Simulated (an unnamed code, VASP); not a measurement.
# TiCo3 in VASP and in the unnamed code

```
Ti Co
1.0
     3.52873    0.00000    0.00000
     0.00000    3.52873    0.00000
     0.00000    0.00000    3.52873
Ti Co
1 3
Cartesian
  0.0000 0.0000 0.0000
  0.0000 1.7644 1.7644
  1.7644 0.0000 1.7644
  1.7644 1.7644 0.0000
```

Alike in both runs: functional PBEsol; k mesh 12 × 12 × 12; occupations gaussian, width 0.2 eV; collinear spin.

The unnamed code relaxed the structure, and its values are those at the end. VASP's run is a single point on that final structure, the one shown.

|  | VASP | unnamed code |
| --- | --- | --- |
| version | VASP 6.6.1 | unnamed code |
| potentials or method | VASP PAW PBE potentials, release 64 (Ti_sv, Co) | scalar-relativistic, plane waves, PAW |
| plane-wave cutoff (eV) | 520 | 420 |
| valence electrons in the cell | 39 | 63 |

```csv
,VASP,unnamed code,unnamed code less VASP
gap on the k mesh at the Fermi level (eV),none,none,-
pressure (GPa),-0.7,0.0,+0.66
net moment per atom (μB),0.14,0.15,+0.005
size of the moment on the site where the two differ most (μB),0.22,0.23,+0.011
```

VASP's potentials were made for PBE, not for PBEsol. Site moments also hang on the region over which each program counts them. A gap of «none» marks a metal or a gap that the smearing closes. With one functional, cell and mesh, what is left measures potentials, basis and numerics. VASP's potentials hold 39 valence electrons a cell and the unnamed code's 63, so a difference there can come from the potentials and not from the codes.

Run times:

|  | VASP | unnamed code |
| --- | --- | --- |
| wall time | not given | 41 s |
| run on | 1 core | 2 threads |
| processor | Intel Xeon Platinum 8488C (Sapphire Rapids) | virtual AMD Turin (Zen 5) |
| launch command | `mpirun -np 1 vasp_std > vasp.out` | `dft run input.yaml --threads 2 --pin off --max-ram 6144MiB --backend cpu --events-out ev --progress --plain --runs-dir out` |

Each run was timed once on a host shared with other jobs, which can slow it. The unnamed code's time covers its whole relaxation, of 4 steps. The unnamed code was a development build.
